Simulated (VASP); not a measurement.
# Tl (Im-3m) in VASP: further runs

The runs below take Tl through relaxation of cell and atoms, with r2SCAN.

Program: VASP 6.6.1. These are calculated values, not measurements. Logs are shortened: lines on timing, memory, paths and dates and some standing lists are left out, and cuts for length are marked.

### Step 1. The cell of the first run

It takes space group Im-3m (No. 229, cubic). The conventional cell has a = 3.912 Å, b = 3.912 Å, c = 3.912 Å, α = 90.00°, β = 90.00°, γ = 90.00°. Within 4.5 Å of Tl (site symmetry m-3m) lie 14 Tl at 3.39 to 3.91 Å.

This isn't the form of Tl at room conditions, which is hcp.

### Step 2. Relaxation of cell and atoms, r2SCAN, target pressure 2 GPa, at which the enthalpy is minimised

POSCAR

```
Tl
1.0
   -1.9559951735      1.9559951735      1.9559951735
    1.9559951735     -1.9559951735      1.9559951735
    1.9559951735      1.9559951735     -1.9559951735
Tl
1
Direct
    0.0000000000      0.0000000000      0.0000000000
```

INCAR.step1

```
SYSTEM = Tl
PREC = Accurate
ENCUT = 600
ISMEAR = -1
SIGMA = 0.05
LREAL = .FALSE.
LASPH = .TRUE.
NELM = 60
GGA = PE
ALGO = Normal
EDIFF = 1E-4
LWAVE = .TRUE.
LCHARG = .FALSE.
```

INCAR.step2

```
SYSTEM = Tl
PREC = Accurate
ENCUT = 600
EDIFF = 1E-7
ISMEAR = -1
SIGMA = 0.05
LREAL = .FALSE.
LASPH = .TRUE.
NELM = 60
ALGO = Normal
ISIF = 3
LWAVE = .FALSE.
LCHARG = .FALSE.
METAGGA = R2SCAN
LMIXTAU = .TRUE.
IBRION = 2
NSW = 60
EDIFFG = -0.01
PSTRESS = 20.0
ISTART = 1
```

KPOINTS

```
regular mesh
0
G
  10 10 10
  0 0 0
```

Potentials or basis: VASP PAW PBE potentials, release 64 (Tl_d).

The run is started by

```bash
$ cat potpaw_PBE.64/Tl_d/POTCAR > POTCAR
$ cp INCAR.step1 INCAR
$ mpirun -np 1 vasp_std > vasp.out
$ cp INCAR.step2 INCAR
$ mpirun -np 1 vasp_std > vasp.out
```

OUTCAR:

```text
SYSTEM = Tl
   PREC = Accurate
   ENCUT = 600
   EDIFF = 1E-7
   ISMEAR = -1
   LREAL = .FALSE.
   LASPH = .TRUE.
   NELM = 60
   ISIF = 3
   METAGGA = R2SCAN
   IBRION = 2
   NSW = 60
   EDIFFG = -0.01
   PSTRESS = 20.0
   ISTART = 1

 ion  position               nearest neighbor table
   1  0.000  0.000  0.000-

  LATTYP: Found a body centered cubic cell.
 ALAT       =     3.9119903470

  Lattice vectors:

 A1 = (  -1.9559951735,   1.9559951735,   1.9559951735)
 A2 = (   1.9559951735,  -1.9559951735,   1.9559951735)
 A3 = (   1.9559951735,   1.9559951735,  -1.9559951735)

Analysis of symmetry for initial positions (statically):
=====================================================================
 Subroutine PRICEL returns:
 Original cell was already a primitive cell.

 Routine SETGRP: Setting up the symmetry group for a
 body centered cubic supercell.

 Subroutine GETGRP returns: Found 48 space group operations
 (whereof 48 operations were pure point group operations)
 out of a pool of 48 trial point group operations.

The static configuration has the point symmetry O_h .

Analysis of symmetry for dynamics (positions and initial velocities):
=====================================================================
 Subroutine PRICEL returns:
 Original cell was already a primitive cell.

 Routine SETGRP: Setting up the symmetry group for a
 body centered cubic supercell.

 Subroutine GETGRP returns: Found 48 space group operations
 (whereof 48 operations were pure point group operations)
 out of a pool of 48 trial point group operations.

The dynamic configuration has the point symmetry O_h .

 Subroutine INISYM returns: Found 48 space group operations
 (whereof 48 operations are pure point group operations),
 and found     1 'primitive' translations

----------------------------------------------------------------------------------------

                                     Primitive cell

  volume of cell :      29.9339

  direct lattice vectors                    reciprocal lattice vectors
    -1.955995174  1.955995174  1.955995174     0.000000000  0.255624353  0.255624353
     1.955995174 -1.955995174  1.955995174     0.255624353  0.000000000  0.255624353
     1.955995174  1.955995174 -1.955995174     0.255624353  0.255624353  0.000000000

[... 93 lines left out ...]
   NUPDOWN=      -1.0000    fix difference up-down
   EMIN   =  10.00;   EMAX   =-10.00  energy-range for DOS
   EFERMI =   0.00;   METHOD = LEGACY
   ISMEAR =    -1;   SIGMA  =   0.05  broadening in eV -4-tet -1-fermi 0-gaus
   EFERMI_NEDOS =   21; number of points for ismear=-14 and -15
   IALGO  =     38    algorithm
   IMIX   =      4    mixing-type and parameters
     AMIX     =   0.40;   BMIX     =  1.00
     AMIX_MAG =   1.60;   BMIX_MAG =  1.00
  volume/ion in A,a.u.               =      29.93       202.00
  Fermi-wavevector in a.u.,A,eV,Ry     =   1.239752  2.342792 20.911953  1.536985
  Thomas-Fermi vector in A             =   2.374222
   LORBIT       =      0    0 simple, 1 ext, 2 COOP (PROOUT), +10 PAW based schemes
   METAGGA = R2SCAN    functional components
   LHFCALC =     F    Hartree Fock is set to
   AEXX    =    0.0000 exact exchange contribution
   IVDW    =     0    specifies the selected vdW correction
   LEPSILON=     F    determine dielectric tensor
   LRPA    =     F    only Hartree local field effects (RPA)
 conjugate gradient relaxation of ions
 non-spin polarized calculation
  energy-cutoff  :      600.00
  volume of cell :       29.93
 maximum number of plane-waves:      1048
   NGX = 13   NGY = 13   NGZ = 13

--------------------------------------- Ionic step        1  -------------------------------------------

 number of electron      13.0000004 magnetization

 Free energy of the ion-electron system (eV)
  ---------------------------------------------------
  ext. energy  EPLUGINS =         0.00000000
  ---------------------------------------------------
  free energy    TOTEN  =       -53.18249710 eV

  energy without entropy =      -53.17983292  energy(sigma->0) =      -53.18116501

------------------------ aborting loop because EDIFF is reached ----------------------------------------

  FORCE on cell =-STRESS in cart. coord.  units (eV):
  Direction    XX          YY          ZZ          XY          YZ          ZX
  --------------------------------------------------------------------------------------
  -------------------------------------------------------------------------------------
  Total        0.0183209      0.0183209      0.0183209      0.0000000      0.0000000     -0.0000000
  in kB        0.9806070      0.9806070      0.9806070      0.0000000      0.0000000     -0.0000000
  external PRESSURE =     -19.0193930 kB  Pullay stress =      20.0000000 kB
[... 61 lines left out ...]
--------------------------------------- Ionic step        3  -------------------------------------------

 number of electron      12.9999998 magnetization

 Free energy of the ion-electron system (eV)
  ---------------------------------------------------
  ext. energy  EPLUGINS =         0.00000000
  ---------------------------------------------------
  free energy    TOTEN  =       -53.17337068 eV

  energy without entropy =      -53.17060206  energy(sigma->0) =      -53.17198637

 E-fermi :   6.5410     XC(G=0): -10.8497

 val. band max:        6.5020867600   @ k =  -0.4000   0.4000   0.2000
 cond. band min:       6.6917336956   @ k =  -0.4000  -0.4000   0.2000
 fundamental gap:      0.1896469357
 Fermi energy:         6.5410105147

 k-point     1 :       0.0000    0.0000    0.0000
  band No.  band energies     occupation
      1      -5.6719      2.00000
      2      -5.6719      2.00000
      3      -5.6719      2.00000
      4      -5.2188      2.00000
      5      -5.2188      2.00000
      6      -3.8958      2.00000
      7      17.7868      0.00000
      8      17.7868      0.00000
      9      17.7868      0.00000
     10      19.6610      0.00000
[... 287 lines left out ...]
 k-point    24 :      -0.3000    0.3000    0.1000
  band No.  band energies     occupation
      1      -5.7267      2.00000
      2      -5.6649      2.00000
      3      -5.3457      2.00000
      4      -5.2465      2.00000
      5      -5.2048      2.00000
      6      -1.4549      2.00000
      7       8.7782      0.00000
      8      13.1732      0.00000
      9      14.1356      0.00000
     10      18.2677      0.00000

 [... further k-points ...]

------------------------ aborting loop because EDIFF is reached ----------------------------------------

  FORCE on cell =-STRESS in cart. coord.  units (eV):
  Direction    XX          YY          ZZ          XY          YZ          ZX
  --------------------------------------------------------------------------------------
  -------------------------------------------------------------------------------------
  Total        0.3560067      0.3560067      0.3560067      0.0000000      0.0000000     -0.0000000
  in kB       20.0298885     20.0298885     20.0298885      0.0000000      0.0000000     -0.0000000
  external PRESSURE =       0.0298885 kB  Pullay stress =      20.0000000 kB
[... 20 lines left out ...]
  energy  without entropy=      -53.1706020551  energy(sigma->0) =      -53.17198637

  enthalpy is  TOTEN    =       -52.8178952199 eV   P V=        0.3554754580

 reached required accuracy - stopping structural energy minimisation
```

OSZICAR.step1:

```text
N       E                     dE             d eps       ncg     rms          rms(c)
DAV:   1     0.528781230882E+02    0.52878E+02   -0.73726E+03   972   0.127E+03
DAV:   2    -0.171189113989E+01   -0.54590E+02   -0.53597E+02   982   0.240E+02
DAV:   3    -0.224661038822E+01   -0.53472E+00   -0.53431E+00  1086   0.231E+01
DAV:   4    -0.224917827075E+01   -0.25679E-02   -0.25677E-02  1044   0.180E+00
DAV:   5    -0.224921192535E+01   -0.33655E-04   -0.33654E-04  1030   0.204E-01    0.191E+00
DAV:   6    -0.222853545957E+01    0.20676E-01   -0.39626E-02  1014   0.203E+00    0.137E+00
DAV:   7    -0.222494398819E+01    0.35915E-02   -0.13115E-02   986   0.115E+00    0.578E-01
DAV:   8    -0.222476340100E+01    0.18059E-03   -0.42879E-04  1010   0.233E-01    0.286E-02
DAV:   9    -0.222476710171E+01   -0.37007E-05   -0.36129E-06   522   0.230E-02
   1 F= -.22247671E+01 E0= -.22233953E+01  d E =-.274365E-02
```

Run time: 78 s. Hardware: 1 thread of Intel Xeon 6975P-C (Granite Rapids), shared host; peak memory 0.18 GiB.

Results:

* Free energy: -53.1734 eV
* Relaxed volume: 28.48 Å³/atom
* Relaxed cell: a = 3.332 Å, b = 3.332 Å, c = 3.332 Å, α = 109.47°, β = 109.47°, γ = 109.47°
* Space group after relaxing (to 0.1 Å): Im-3m (No. 229)
* Energy change on relaxing (the run minimises the enthalpy): +9.1 meV/atom
* Ionic steps: 3
* Pressure after relaxing: 2.0 GPa
* Band gap on the k mesh: zero (an odd number of electrons rules out a gap without spin polarisation)

The path:
| step | energy change (eV) | largest force (eV/Å) | pressure (GPa) | volume (Å³) |
| --- | --- | --- | --- | --- |
| 1 | 0.0000 | 0.0000 | 0.10 | 29.93 |
| 2 | 0.0098 | 0.0000 | 2.09 | 28.42 |
| 3 | 0.0091 | 0.0000 | 2.00 | 28.48 |

Final structure:
```cif
data_structure
_symmetry_space_group_name_H-M 'P 1'
_symmetry_Int_Tables_number 1
_cell_length_a 3.3320
_cell_length_b 3.3320
_cell_length_c 3.3320
_cell_angle_alpha 109.471
_cell_angle_beta 109.471
_cell_angle_gamma 109.471
_cell_volume 28.48
loop_
_atom_site_label
_atom_site_type_symbol
_atom_site_fract_x
_atom_site_fract_y
_atom_site_fract_z
_atom_site_occupancy
Tl1 Tl 0.00000 0.00000 0.00000 1
```

Caveat: the cell is relaxed towards a set pressure, so the run minimises the enthalpy, not the energy; the PAW data sets were made with another functional, which shifts forces and pressure a little; spin-orbit coupling is left out, which moves the levels of the heavy elements.

### Step 3. Relaxation of cell and atoms, r2SCAN, target pressure 5 GPa, at which the enthalpy is minimised

POSCAR is that of step 2.

Changes to INCAR.step1 since step 2:

```diff
@@ -7,3 +7,3 @@
 LASPH = .TRUE.
-NELM = 60
+NELM = 80
 GGA = PE
```

INCAR.step2

```
SYSTEM = Tl
PREC = Accurate
ENCUT = 600
EDIFF = 1E-6
ISMEAR = -1
SIGMA = 0.05
LREAL = .FALSE.
LASPH = .TRUE.
NELM = 80
ALGO = Normal
ISIF = 3
LWAVE = .FALSE.
LCHARG = .FALSE.
METAGGA = R2SCAN
LMIXTAU = .TRUE.
IBRION = 2
NSW = 60
EDIFFG = -0.01
PSTRESS = 50.0
ISTART = 1
```

KPOINTS

```
Automatic mesh
0
G
  10 10 10
  0 0 0
```

Potentials or basis: VASP PAW PBE potentials, release 64 (Tl_d).

The run is started by

```bash
$ cat potpaw_PBE.64/Tl_d/POTCAR > POTCAR
$ cp INCAR.step1 INCAR
$ mpirun -np 1 vasp_std > vasp.out
$ cp INCAR.step2 INCAR
$ mpirun -np 1 vasp_std > vasp.out
```

Run time: 75 s. Hardware: 1 thread of Intel Xeon 6975P-C (Granite Rapids), shared host; peak memory 0.18 GiB.

The run converged. Its results:

```
Free energy                                                : -53.1379 eV
Relaxed volume                                             : 26.81 Å³/atom
Relaxed cell                                               : a = 3.266 Å, b = 3.266 Å, c = 3.266 Å, α = 109.47°, β = 109.47°, γ = 109.47°
Space group after relaxing (to 0.1 Å)                      : Im-3m (No. 229)
Energy change on relaxing (the run minimises the enthalpy) : +44.5 meV/atom
Ionic steps                                                : 3
Pressure after relaxing                                    : 5.0 GPa
Band gap on the k mesh                                     : zero (an odd number of electrons rules out a gap without spin polarisation)
```

Step by step:
| step | energy change (eV) | largest force (eV/Å) | pressure (GPa) | volume (Å³) |
| --- | --- | --- | --- | --- |
| 1 | 0.0000 | 0.0000 | 0.09 | 29.93 |
| 2 | 0.0691 | 0.0000 | 6.58 | 26.13 |
| 3 | 0.0445 | 0.0000 | 5.00 | 26.81 |

Final structure:
```yaml
crystal:
  lattice:
    - [-1.88554, 1.88554, 1.88554]
    - [1.88554, -1.88554, 1.88554]
    - [1.88554, 1.88554, -1.88554]
  atoms:
    - { symbol: Tl, position: [0.00000, 0.00000, 0.00000] }
```

Levels at points of the mesh, in eV from the Fermi level:
```tsv
k point	band 4	band 5	band 6	band 7	band 8	band 9
(0.00, 0.00, 0.00)	-11.79	-11.79	-10.87	11.96	11.96	11.96
(0.50, 0.00, 0.00)	-11.78	-11.44	-5.16	-3.00	6.35	7.80
(0.50, 0.50, 0.50)	-11.52	-11.52	-1.24	1.52	1.52	1.52
```

Caveat: the cell is relaxed towards a set pressure, so the run minimises the enthalpy, not the energy; the PAW data sets were made with another functional, which shifts forces and pressure a little; spin-orbit coupling is left out, which moves the levels of the heavy elements.

### Step 4. Relaxation of cell and atoms, r2SCAN, target pressure 10 GPa, at which the enthalpy is minimised

POSCAR is that of step 3.

INCAR.step1

```
SYSTEM = Tl
ALGO = Normal
EDIFF = 1E-4
ENCUT = 600
GGA = PE
ISMEAR = -1
LASPH = .TRUE.
LCHARG = .FALSE.
LREAL = .FALSE.
LWAVE = .TRUE.
NELM = 100
PREC = Accurate
SIGMA = 0.05
```

INCAR.step2

```
SYSTEM = Tl
ALGO = Normal
EDIFF = 1E-7
EDIFFG = -0.01
ENCUT = 600
IBRION = 2
ISIF = 3
ISMEAR = -1
ISTART = 1
LASPH = .TRUE.
LCHARG = .FALSE.
LMIXTAU = .TRUE.
LREAL = .FALSE.
LWAVE = .FALSE.
METAGGA = R2SCAN
NELM = 100
NSW = 60
PREC = Accurate
PSTRESS = 100.0
SIGMA = 0.05
```

KPOINTS

```
k-points
0
G
  10 10 10
  0 0 0
```

Potentials or basis: VASP PAW PBE potentials, release 64 (Tl_d).

The run is started by

```bash
$ cat potpaw_PBE.64/Tl_d/POTCAR > POTCAR
$ cp INCAR.step1 INCAR
$ mpirun -np 1 vasp_std > vasp.out
$ cp INCAR.step2 INCAR
$ mpirun -np 1 vasp_std > vasp.out
```

OUTCAR:

```text
SYSTEM = Tl
   EDIFF = 1E-7
   EDIFFG = -0.01
   ENCUT = 600
   IBRION = 2
   ISIF = 3
   ISMEAR = -1
   ISTART = 1
   LASPH = .TRUE.
   LREAL = .FALSE.
   METAGGA = R2SCAN
   NELM = 100
   NSW = 60
   PREC = Accurate
   PSTRESS = 100.0

 ion  position               nearest neighbor table
   1  0.000  0.000  0.000-

  LATTYP: Found a body centered cubic cell.
 ALAT       =     3.9119903470

  Lattice vectors:

 A1 = (  -1.9559951735,   1.9559951735,   1.9559951735)
 A2 = (   1.9559951735,  -1.9559951735,   1.9559951735)
 A3 = (   1.9559951735,   1.9559951735,  -1.9559951735)

Analysis of symmetry for initial positions (statically):
=====================================================================
 Subroutine PRICEL returns:
[... 368 lines left out ...]
 fundamental gap:      0.1954891372
 Fermi energy:         8.0527795536

 k-point     1 :       0.0000    0.0000    0.0000
  band No.  band energies     occupation
      1      -4.4072      2.00000
      2      -4.4072      2.00000
      3      -4.4072      2.00000
      4      -3.7877      2.00000
      5      -3.7877      2.00000
      6      -3.3994      2.00000
      7      20.9270      0.00000
      8      20.9270      0.00000
      9      20.9270      0.00000
     10      21.4866      0.00000
[... 287 lines left out ...]
 k-point    24 :      -0.3000    0.3000    0.1000
  band No.  band energies     occupation
      1      -4.4918      2.00000
      2      -4.4477      2.00000
      3      -3.9708      2.00000
      4      -3.8302      2.00000
      5      -3.7700      2.00000
      6      -0.5608      2.00000
      7      10.6998      0.00000
      8      15.4762      0.00000
      9      16.3676      0.00000
     10      20.7603      0.00000

 [... further k-points ...]

------------------------ aborting loop because EDIFF is reached ----------------------------------------

  FORCE on cell =-STRESS in cart. coord.  units (eV):
  Direction    XX          YY          ZZ          XY          YZ          ZX
  --------------------------------------------------------------------------------------
  -------------------------------------------------------------------------------------
  Total        1.5554695      1.5554695      1.5554695      0.0000000     -0.0000000      0.0000000
  in kB      100.0051975    100.0051975    100.0051975      0.0000000     -0.0000000      0.0000000
  external PRESSURE =       0.0051975 kB  Pullay stress =     100.0000000 kB
[... 20 lines left out ...]
  energy  without entropy=      -53.0481137025  energy(sigma->0) =      -53.04966832

  enthalpy is  TOTEN    =       -51.4958342598 eV   P V=        1.5553886814

 reached required accuracy - stopping structural energy minimisation
```

Wall time 2.4 min (1 thread of Intel Xeon 6975P-C (Granite Rapids), shared host); peak memory 0.18 GiB.

What came out:

```yaml
Free_energy: -53.0512 eV
Relaxed_volume: 24.92 Å³/atom
Relaxed_cell: a = 3.187 Å, b = 3.187 Å, c = 3.187 Å, α = 109.47°, β = 109.47°, γ = 109.47°
Space_group_after_relaxing_to_0.1_Å: Im-3m (No. 229)
Energy_change_on_relaxing_the_run_minimises_the_enthalpy: +131.3 meV/atom
Ionic_steps: 6
Pressure_after_relaxing: 10.0 GPa
Band_gap_on_the_k_mesh: zero (an odd number of electrons rules out a gap without spin polarisation)
```

Step by step:
| step | energy change (eV) | largest force (eV/Å) | pressure (GPa) | volume (Å³) |
| --- | --- | --- | --- | --- |
| 1 | 0.0000 | 0.0000 | 0.10 | 29.93 |
| 2 | 0.3390 | 0.0000 | 19.61 | 22.61 |
| 3 | 0.1287 | 0.0000 | 9.88 | 24.96 |
| 4 | 0.1346 | 0.0000 | 10.18 | 24.87 |
| 5 | 0.1288 | 0.0000 | 9.88 | 24.96 |
| 6 | 0.1313 | 0.0000 | 10.00 | 24.92 |

Final structure:
```cif
data_structure
_symmetry_space_group_name_H-M 'P 1'
_symmetry_Int_Tables_number 1
_cell_length_a 3.1871
_cell_length_b 3.1871
_cell_length_c 3.1871
_cell_angle_alpha 109.471
_cell_angle_beta 109.471
_cell_angle_gamma 109.471
_cell_volume 24.92
loop_
_atom_site_label
_atom_site_type_symbol
_atom_site_fract_x
_atom_site_fract_y
_atom_site_fract_z
_atom_site_occupancy
Tl1 Tl 0.00000 0.00000 0.00000 1
```

Caveat: the cell is relaxed towards a set pressure, so the run minimises the enthalpy, not the energy; the volume moved by over 15 % at a fixed basis, so the end points are rough; the PAW data sets were made with another functional, which shifts forces and pressure a little; spin-orbit coupling is left out, which moves the levels of the heavy elements.

(Continued in part 2 of 2.)

The gap in the log of VASP goes by the Fermi energy; the results here count the filled bands.